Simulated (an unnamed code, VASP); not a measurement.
One calculation of HC20, two programs

The input INCAR:

```
PREC = Accurate
ENCUT = 520
EDIFF = 1E-6
ISMEAR = 0
SIGMA = 0.1
LREAL = Auto
LASPH = True
NELM = 100
ALGO = Normal
ISIF = 2
LWAVE = False
LCHARG = True
LDIPOL = True
IDIPOL = 3
DIPOL = 0.5 0.5 0.303
GGA = PE
IVDW = 12
LELF = True
LVHAR = True
LVACPOTAV = True
NBANDS = 56
```

KPOINTS

```
Automatic mesh
0
Gamma
  6 4 1
```

POSCAR

```
HC20
1.0
    4.9292027291      0.0000000000      0.0000000000
    0.0000000000      6.8054113579      0.0000000000
    0.0000000000      0.0000000000     22.2346643469
C H
20 1
Direct
    0.3122885183      0.2500141188      0.1798992752
    0.8122885183      0.2500141188      0.1798992752
    0.0622635010      0.2500141188      0.2119095571
    0.5622635010      0.2500141188      0.2119095571
    0.1871989222      0.7499858812      0.2279080302
    0.6871989222      0.7499858812      0.2279080302
    0.4371739048      0.7499858812      0.2599183120
    0.9371739048      0.7499858812      0.2599183120
    0.0621093260      0.2500141188      0.2759167852
    0.5621093260      0.2500141188      0.2759167852
    0.3120409925      0.2500133946      0.3071026518
    0.8120409925      0.2500133946      0.3071026518
    0.4371093881      0.7499905632      0.3309339292
    0.9371093881      0.7499905632      0.3309339292
    0.1866551682      0.7499900467      0.3565506911
    0.6866551682      0.7499900467      0.3565506911
    0.3119519864      0.2500147752      0.3740490919
    0.8119519864      0.2500147752      0.3740490919
    0.0621664184      0.2500173699      0.4018349100
    0.5621664184      0.2500173699      0.4018349100
    0.0621664184      0.7500173699      0.5142719570
```

Input for the unnamed code:

```yaml
crystal:
  lattice:
    - [4.9292027291, 0.0, 0.0]
    - [0.0, 6.8054113579, 0.0]
    - [0.0, 0.0, 22.2346643469]
  atoms:
    - { symbol: C, position: [0.3122885183, 0.2500141188, 0.1798992752] }
    - { symbol: C, position: [0.8122885183, 0.2500141188, 0.1798992752] }
    - { symbol: C, position: [0.062263501, 0.2500141188, 0.2119095571] }
    - { symbol: C, position: [0.562263501, 0.2500141188, 0.2119095571] }
    - { symbol: C, position: [0.1871989222, 0.7499858812, 0.2279080302] }
    - { symbol: C, position: [0.6871989222, 0.7499858812, 0.2279080302] }
    - { symbol: C, position: [0.4371739048, 0.7499858812, 0.259918312] }
    - { symbol: C, position: [0.9371739048, 0.7499858812, 0.259918312] }
    - { symbol: C, position: [0.062109326, 0.2500141188, 0.2759167852] }
    - { symbol: C, position: [0.562109326, 0.2500141188, 0.2759167852] }
    - { symbol: C, position: [0.3120409925, 0.2500133946, 0.3071026518] }
    - { symbol: C, position: [0.8120409925, 0.2500133946, 0.3071026518] }
    - { symbol: C, position: [0.4371093881, 0.7499905632, 0.3309339292] }
    - { symbol: C, position: [0.9371093881, 0.7499905632, 0.3309339292] }
    - { symbol: C, position: [0.1866551682, 0.7499900467, 0.3565506911] }
    - { symbol: C, position: [0.6866551682, 0.7499900467, 0.3565506911] }
    - { symbol: C, position: [0.3119519864, 0.2500147752, 0.3740490919] }
    - { symbol: C, position: [0.8119519864, 0.2500147752, 0.3740490919] }
    - { symbol: C, position: [0.0621664184, 0.2500173699, 0.40183491] }
    - { symbol: C, position: [0.5621664184, 0.2500173699, 0.40183491] }
    - { symbol: H, position: [0.0621664184, 0.7500173699, 0.514271957] }
basis:
  ecutwfc: 420
kpoints:
  mp_grid: { grid: [6, 4, 1] }
hamiltonian:
  xc: pbe
  pseudopotentials: { kind: paw, paw: { folder: soft_1 } }
  dispersion: d3bj
scf:
  occupations: { method: gaussian, width: 0.1 }
output:
  forces: true
  eigenvalues: true
  write_density: true
  write_potential: true
  elf: true
  volumetric_format: npy
efield:
  axis: 3
  dipole_correction: true
  ramp_width: 0.04
```

Alike in both runs: task single point; functional PBE; dispersion D3(BJ); k mesh 6 × 4 × 1; occupations gaussian, width 0.1 eV; no spin polarisation.

|  | VASP | unnamed code |
| --- | --- | --- |
| version | VASP 6.6.1 | unnamed code |
| potentials or method | VASP PAW PBE potentials, release 64 (C, H) | scalar-relativistic, plane waves, PAW |
| plane-wave cutoff (eV) | 520 | 420 |
| valence electrons in the cell | 81 | 81 |

The unnamed code gave:

| Item | Value |
| --- | --- |
| gap on the k mesh at the Fermi level (eV) | none |
| rms of the force components (eV/Å) | 1.099 |
| work function, face that differs most (eV) | 6.78 |

What did VASP give for the same quantities?

gap on the k mesh at the Fermi level (eV): none; rms of the force components (eV/Å): 1.091; work function, face that differs most (eV): 6.77.

Atom by atom the forces differ by 0.013 eV/Å (rms over components). A gap of «none» marks a metal or a gap that the smearing closes. The unnamed code's warnings: vacuum below fermi, xc potential rough in thin density.

Time and hardware:

|  | unnamed code | VASP |
| --- | --- | --- |
| wall time | 63 s | not given |
| run on | 4 threads | 1 core |
| processor | Arm Neoverse N1 | Intel Xeon Platinum 8375C (Ice Lake) |
| launch command | `dft run input.yaml --threads 4 --pin off --max-ram 12288MiB --backend cpu --events-out ev --progress --plain --runs-dir out` | `mpirun -np 1 vasp_std > vasp.out` |

Each run was timed once on a shared host, so it is rough. A time includes anything else that the run computed. The unnamed code was a development build. These times show the scale of the cost.
